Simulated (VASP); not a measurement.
# In (P6_3/mmc) in VASP: notebook

The runs below take In through single point, with PBE+D3(BJ).

All numbers are computed with VASP 6.6.1; they aren't measurements. Logs are shortened: lines on timing, memory, paths and dates and some standing lists are left out, and cuts for length are marked.

## (1) The cell of the first run

Symmetry: P6_3/mmc, No. 194, hexagonal system. Conventional cell: a = 3.366 Å, b = 3.366 Å, c = 5.222 Å, α = 90.00°, β = 90.00°, γ = 120.00°. In (site symmetry -6m2) has 12 In at 3.26 to 3.37 Å within 4.3 Å.

This isn't the form of In at room conditions, which is tetragonal.

## (2) Single point, PBE+D3(BJ) (uniaxial strain along c: -4.5 %)

INCAR reads:

```
SYSTEM = In
PREC = Accurate
ENCUT = 520
EDIFF = 1E-7
ISMEAR = 0
SIGMA = 0.1
LREAL = .FALSE.
LASPH = .TRUE.
NELM = 80
ALGO = Fast
ISIF = 2
LWAVE = .FALSE.
LCHARG = .FALSE.
GGA = PE
IVDW = 12
NBANDS = 20
```

KPOINTS reads:

```
regular mesh
0
G
  15 15 8
  0 0 0
```

POSCAR reads:

```
In
1.0
    3.3662167159      0.0000000000      0.0000000000
   -1.6831083580      2.9152291906      0.0000000000
    0.0000000000      0.0000000000      5.2223377169
In
2
Direct
    0.3333333339      0.6666666661      0.2500000000
    0.6666666661      0.3333333339      0.7500000000
```

Potentials or basis: VASP PAW PBE potentials, release 64 (In_d).

The run is started by

```bash
$ cat potpaw_PBE.64/In_d/POTCAR > POTCAR
$ mpirun -np 1 vasp_std > vasp.out
```

OUTCAR:

```text
SYSTEM = In
   PREC = Accurate
   ENCUT = 520
   EDIFF = 1E-7
   ISMEAR = 0
   LREAL = .FALSE.
   LASPH = .TRUE.
   NELM = 80
   ISIF = 2
   GGA = PE
   IVDW = 12
 IVDW          = 12

 ion  position               nearest neighbor table
   1  0.333  0.667  0.250-   2 3.26   2 3.26   2 3.26   2 3.26   2 3.26   2 3.26
   2  0.667  0.333  0.750-   1 3.26   1 3.26   1 3.26   1 3.26   1 3.26   1 3.26

  LATTYP: Found a hexagonal cell.
 ALAT       =     3.3662167159
 C/A-ratio  =     1.5513967631

  Lattice vectors:

 A1 = (   3.3662167159,   0.0000000000,   0.0000000000)
 A2 = (  -1.6831083580,   2.9152291906,   0.0000000000)
 A3 = (   0.0000000000,   0.0000000000,   5.2223377169)

Analysis of symmetry for initial positions (statically):
=====================================================================
 Subroutine PRICEL returns:
 Original cell was already a primitive cell.

 Routine SETGRP: Setting up the symmetry group for a
 hexagonal supercell.

 Subroutine GETGRP returns: Found 24 space group operations
 (whereof 12 operations were pure point group operations)
 out of a pool of 24 trial point group operations.

The static configuration has the point symmetry D_3d.
 The point group associated with its full space group is D_6h.

Analysis of symmetry for dynamics (positions and initial velocities):
=====================================================================
 Subroutine PRICEL returns:
 Original cell was already a primitive cell.

 Routine SETGRP: Setting up the symmetry group for a
 hexagonal supercell.

 Subroutine GETGRP returns: Found 24 space group operations
 (whereof 12 operations were pure point group operations)
 out of a pool of 24 trial point group operations.

The dynamic configuration has the point symmetry D_3d.
 The point group associated with its full space group is D_6h.

 Subroutine INISYM returns: Found 24 space group operations
 (whereof 12 operations are pure point group operations),
 and found     1 'primitive' translations

----------------------------------------------------------------------------------------

                                     Primitive cell

  volume of cell :      51.2483

  direct lattice vectors                    reciprocal lattice vectors
     3.366216716  0.000000000  0.000000000     0.297069406  0.171513101  0.000000000
    -1.683108358  2.915229191  0.000000000     0.000000000  0.343026203  0.000000000
     0.000000000  0.000000000  5.222337717     0.000000000  0.000000000  0.191485127

  length of vectors
     3.366216716  3.366216716  5.222337717     0.343026203  0.343026203  0.191485127

  position of ions in fractional coordinates (direct lattice)
     0.333333334  0.666666666  0.250000000
     0.666666666  0.333333334  0.750000000

  ion indices of the primitive-cell ions
   primitive index   ion index
                 1           1
                 2           2

----------------------------------------------------------------------------------------

 KPOINTS: regular mesh

Automatic generation of k-mesh.
 Grid dimensions read from file:
 generate k-points for:   15   15    8

 Generating k-lattice:

  Cartesian coordinates                     Fractional coordinates (reciprocal lattice)
     0.019804627  0.011434207  0.000000000     0.066666667 -0.000000000  0.000000000
     0.000000000  0.022868414  0.000000000     0.000000000  0.066666667  0.000000000
     0.000000000  0.000000000  0.023935641     0.000000000  0.000000000  0.125000000

  Length of vectors
     0.022868414  0.022868414  0.023935641

  Shift w.r.t. Gamma in fractional coordinates (k-lattice)
     0.000000000  0.000000000  0.000000000

 Subroutine IBZKPT returns following result:
 ===========================================

 Found    135 irreducible k-points:

 Following reciprocal coordinates:
            Coordinates               Weight
  0.000000  0.000000  0.000000      1.000000
  0.066667  0.000000  0.000000      6.000000
  0.133333  0.000000  0.000000      6.000000
  0.200000  0.000000  0.000000      6.000000
  0.266667  0.000000  0.000000      6.000000
  0.333333  0.000000  0.000000      6.000000
[... 16 lines left out ...]
  0.333333  0.200000  0.000000     12.000000
  0.400000  0.200000  0.000000      6.000000
 [... further k-points ...]
   k-points           NKPTS =    135   k-points in BZ     NKDIM =    135   number of bands    NBANDS=     20
   number of dos      NEDOS =    301   number of ions     NIONS =      2
   total plane-waves  NPLWV =  31360
   dimension x,y,z NGX =    28 NGY =   28 NGZ =   40
   dimension x,y,z NGXF=    56 NGYF=   56 NGZF=   80
   ions per type =               2
   NGX,Y,Z   is equivalent  to a cutoff of  13.83, 13.83, 12.73 a.u.
   NGXF,Y,Z  is equivalent  to a cutoff of  27.66, 27.66, 25.47 a.u.
 SYSTEM =  In
   PREC   = accura    normal or accurate (medium, high low for compatibility)
   ISTART =      0    job   : 0-new  1-cont  2-samecut
   ICHARG =      2    charge: 1-file 2-atom 10-const
   ISPIN  =      1    spin polarized calculation?
   LNONCOLLINEAR =      F non collinear calculations
   LSORBIT =      F    spin-orbit coupling
   LASPH  =      T    aspherical Exc in radial PAW
   ENCUT  =  520.0 eV  38.22 Ry    6.18 a.u.   6.26  6.26  9.71*2*pi/ulx,y,z
   NELM   =     80;   NELMIN=  2; NELMDL= -5     # of ELM steps
   EDIFF  = 0.1E-06   stopping-criterion for ELM
   LREAL  =      F    real-space projection
   EDIFFG = 0.1E-05   stopping-criterion for IOM
   NSW    =      0    number of steps for IOM
   IBRION =     -1    ionic relax: 0-MD 1-quasi-New 2-CG
   NFREE  =      0    steps in history (QN), initial steepest desc. (CG)
   ISIF   =      2    stress and relaxation
   ISYM   =      2    0-nonsym 1-usesym 2-fastsym
   POTIM  = 0.5000    time-step for ionic-motion
   TEBEG  =    0.0;   TEEND  =   0.0 temperature during run
   PSTRESS=    0.0 pullay stress
   NELECT =      26.0000    total number of electrons
   NUPDOWN=      -1.0000    fix difference up-down
   EMIN   =  10.00;   EMAX   =-10.00  energy-range for DOS
   EFERMI =   0.00;   METHOD = LEGACY
   ISMEAR =     0;   SIGMA  =   0.10  broadening in eV -4-tet -1-fermi 0-gaus
   EFERMI_NEDOS =   21; number of points for ismear=-14 and -15
   IALGO  =     68    algorithm
   IMIX   =      4    mixing-type and parameters
     AMIX     =   0.40;   BMIX     =  1.00
     AMIX_MAG =   1.60;   BMIX_MAG =  1.00
  volume/ion in A,a.u.               =      25.62       172.92
  Fermi-wavevector in a.u.,A,eV,Ry     =   1.305688  2.467392 23.195495  1.704821
  Thomas-Fermi vector in A             =   2.436540
   LORBIT       =      0    0 simple, 1 ext, 2 COOP (PROOUT), +10 PAW based schemes
   GGA     = PE    functional components
   LHFCALC =     F    Hartree Fock is set to
   AEXX    =    0.0000 exact exchange contribution
   IVDW    =    12    specifies the selected vdW correction
   LEPSILON=     F    determine dielectric tensor
   LRPA    =     F    only Hartree local field effects (RPA)
 non-spin polarized calculation
 RMM-DIIS sequential band-by-band and
 Gauss-broadening in eV      SIGMA  =   0.10
  energy-cutoff  :      520.00
  volume of cell :       51.25
 maximum number of plane-waves:      1411
 NGX is ok and might be reduce to    28

 number of electron      26.0000004 magnetization

 Free energy of the ion-electron system (eV)
  ---------------------------------------------------
  ext. energy  EPLUGINS =         0.00000000
  ---------------------------------------------------
  free energy    TOTEN  =        -5.06584000 eV

  energy without entropy =       -5.06068941  energy(sigma->0) =       -5.06326470

 E-fermi :   7.8624     XC(G=0): -10.3512

 val. band max:        7.8619031542   @ k =   0.2667   0.2000   0.0000
 cond. band min:       7.8895093666   @ k =   0.2667   0.2000   0.5000
 fundamental gap:      0.0276062124
 Fermi energy:         7.8623717763

 k-point     1 :       0.0000    0.0000    0.0000
  band No.  band energies     occupation
      1      -6.9688      2.00000
      2      -6.8591      2.00000
      3      -6.8591      2.00000
      4      -6.8506      2.00000
      5      -6.8222      2.00000
      6      -6.8222      2.00000
[... 12 lines left out ...]
     19      18.6745      0.00000
     20      19.9500      0.00000

 k-point     2 :       0.0667    0.0000    0.0000
  band No.  band energies     occupation
      1      -6.9638      2.00000
      2      -6.8789      2.00000
      3      -6.8472      2.00000
      4      -6.8279      2.00000
      5      -6.8202      2.00000
      6      -6.8160      2.00000
[... 12 lines left out ...]
     19      19.1743      0.00000
     20      19.6641      0.00000

 k-point     3 :       0.1333    0.0000    0.0000
  band No.  band energies     occupation
      1      -6.9618      2.00000
      2      -6.8912      2.00000
      3      -6.8342      2.00000
      4      -6.8313      2.00000
      5      -6.8187      2.00000
      6      -6.8137      2.00000
[... 12 lines left out ...]
     19      18.4648      0.00000
     20      19.9782      0.00000

 k-point     4 :       0.2000    0.0000    0.0000
  band No.  band energies     occupation
      1      -6.9843      2.00000
      2      -6.8816      2.00000
      3      -6.8636      2.00000
      4      -6.8527      2.00000
      5      -6.8120      2.00000
      6      -6.7643      2.00000
[... 12 lines left out ...]
     19      18.1740      0.00000
     20      19.6381      0.00000

 k-point     5 :       0.2667    0.0000    0.0000
  band No.  band energies     occupation
      1      -7.0189      2.00000
      2      -6.9016      2.00000
      3      -6.8760      2.00000
      4      -6.8758      2.00000
      5      -6.7923      2.00000
      6      -6.7075      2.00000
[... 12 lines left out ...]
     19      17.5674      0.00000
     20      18.9400      0.00000
[... 353 lines left out ...]
      6      -6.7041      2.00000
[... 12 lines left out ...]
     19      15.8279      0.00000
     20      19.4939      0.00000

 k-point    22 :       0.2667    0.2000    0.0000
  band No.  band energies     occupation
      1      -7.0042      2.00000
      2      -6.9633      2.00000
      3      -6.9001      2.00000
      4      -6.8727      2.00000
      5      -6.7336      2.00000
      6      -6.7301      2.00000
[... 12 lines left out ...]
     19      15.1411      0.00000
     20      19.5239      0.00000

 k-point    23 :       0.3333    0.2000    0.0000
  band No.  band energies     occupation
      1      -7.0288      2.00000
      2      -6.9784      2.00000
      3      -6.8680      2.00000
      4      -6.8638      2.00000
      5      -6.7507      2.00000
      6      -6.7238      2.00000
[... 12 lines left out ...]
     19      14.7953      0.00000
     20      19.3615      0.00000

 k-point    24 :       0.4000    0.2000    0.0000
  band No.  band energies     occupation
      1      -7.0374      2.00000
      2      -6.9837      2.00000
      3      -6.8653      2.00000
      4      -6.8484      2.00000
      5      -6.7590      2.00000
      6      -6.7144      2.00000
[... 12 lines left out ...]
     19      14.6887      0.00000
     20      19.3022      0.00000

 [... further k-points ...]

------------------------ aborting loop because EDIFF is reached ----------------------------------------

 Edisp (eV)   -0.69094

 E8    (eV) :    -0.3449

  FORCE on cell =-STRESS in cart. coord.  units (eV):
  Direction    XX          YY          ZZ          XY          YZ          ZX
  --------------------------------------------------------------------------------------
  -------------------------------------------------------------------------------------
  Total       0.29583     0.29583     0.52920    -0.00000     0.00000     0.00000
  in kB       9.24859     9.24859    16.54427    -0.00000     0.00000     0.00000
  external pressure =       11.68 kB  Pullay stress =        0.00 kB

 VOLUME and BASIS-vectors are now :
 -----------------------------------------------------------------------------
  energy-cutoff  :      520.00
  volume of cell :       51.25
      direct lattice vectors                 reciprocal lattice vectors
     3.366216716  0.000000000  0.000000000     0.297069406  0.171513101  0.000000000
    -1.683108358  2.915229191  0.000000000     0.000000000  0.343026203  0.000000000
     0.000000000  0.000000000  5.222337717     0.000000000  0.000000000  0.191485127

 POSITION                                       TOTAL-FORCE (eV/Angst)
 -----------------------------------------------------------------------------------
      0.00000      1.94349      1.30558         0.000000     -0.000000      0.000000
      1.68311      0.97174      3.91675        -0.000000      0.000000      0.000000
 -----------------------------------------------------------------------------------
    total drift:                               -0.000000      0.000000      0.000000

  FREE ENERGIE OF THE ION-ELECTRON SYSTEM (eV)
  ---------------------------------------------------
  free  energy   TOTEN  =        -5.7567775113 eV

  energy  without entropy=       -5.7516269240  energy(sigma->0) =       -5.75420222
```

Run time: 1.9 min. Hardware: 1 thread of AMD EPYC 9R45 (Zen 5), shared host; peak memory 0.23 GiB.

Results:

```
Free energy                : -5.7568 eV
Pressure                   : 1.2 GPa
Band gap on the k mesh     : zero (bands 13 and 14 overlap by 7.00 eV)
Dispersion energy per atom : -0.345 eV
```

Stress tensor (GPa, compression positive):
```
0.92 0.00 0.00
0.00 0.92 0.00
0.00 0.00 1.65
```

Caveat: the cell differs from its parent crystal (uniaxial strain along c: -4.5 %); spin-orbit coupling is left out, which moves the levels of the heavy elements.

## (3) Single point, PBE+D3(BJ) (uniaxial strain along c: -1.5 %)

INCAR reads:

```
  PREC = Accurate
  ENCUT = 520
  EDIFF = 1E-6
  ISMEAR = 0
  SIGMA = 0.1
  LREAL = False
  LASPH = True
  NELM = 80
  ALGO = Fast
  ISIF = 2
  LWAVE = False
  LCHARG = True
  GGA = PE
  IVDW = 12
  LELF = True
  LVHAR = True
  NBANDS = 20
```

KPOINTS reads:

```
regular mesh
0
Gamma
  15 15 8
```

POSCAR reads:

```
In
1.0
    3.3412509554      0.0000000000      0.0000000000
   -1.6706254777      2.8936082078      0.0000000000
    0.0000000000      0.0000000000      5.3863902106
In
2
Direct
    0.3333333333      0.6666666667      0.2500000000
    0.6666666667      0.3333333333      0.7500000000
```

Potentials or basis: VASP PAW PBE potentials, release 64 (In_d).

The run is started by

```bash
$ cat potpaw_PBE.64/In_d/POTCAR > POTCAR
$ mpirun -np 1 vasp_std > vasp.out
```

Wall time 91 s (1 thread of AMD EPYC 9R45 (Zen 5), shared host); peak memory 0.23 GiB.

It converged, with:

* Free energy: -5.7677 eV
* Pressure: 0.3 GPa
* Band gap on the k mesh: zero (bands 13 and 14 overlap by 6.40 eV)
* Dispersion energy per atom: -0.340 eV

Stress tensor (GPa, compression positive):
```
0.22 0.00 0.00
0.00 0.22 0.00
0.00 0.00 0.58
```

Levels at points of the mesh, in eV from the Fermi level:
```csv
k point,band 11,band 12,band 13,band 14,band 15,band 16
"(0.00, 0.00, 0.00)",-9.63,-4.23,-3.40,8.15,8.15,10.05
"(0.00, 0.00, 0.50)",-8.20,-8.20,3.29,3.29,9.22,9.22
```

Caveat: the cell differs from its parent crystal (uniaxial strain along c: -1.5 %); spin-orbit coupling is left out, which moves the levels of the heavy elements.

(Continued in part 2 of 2.)

The gap in the log of VASP goes by the Fermi energy; the results here count the filled bands.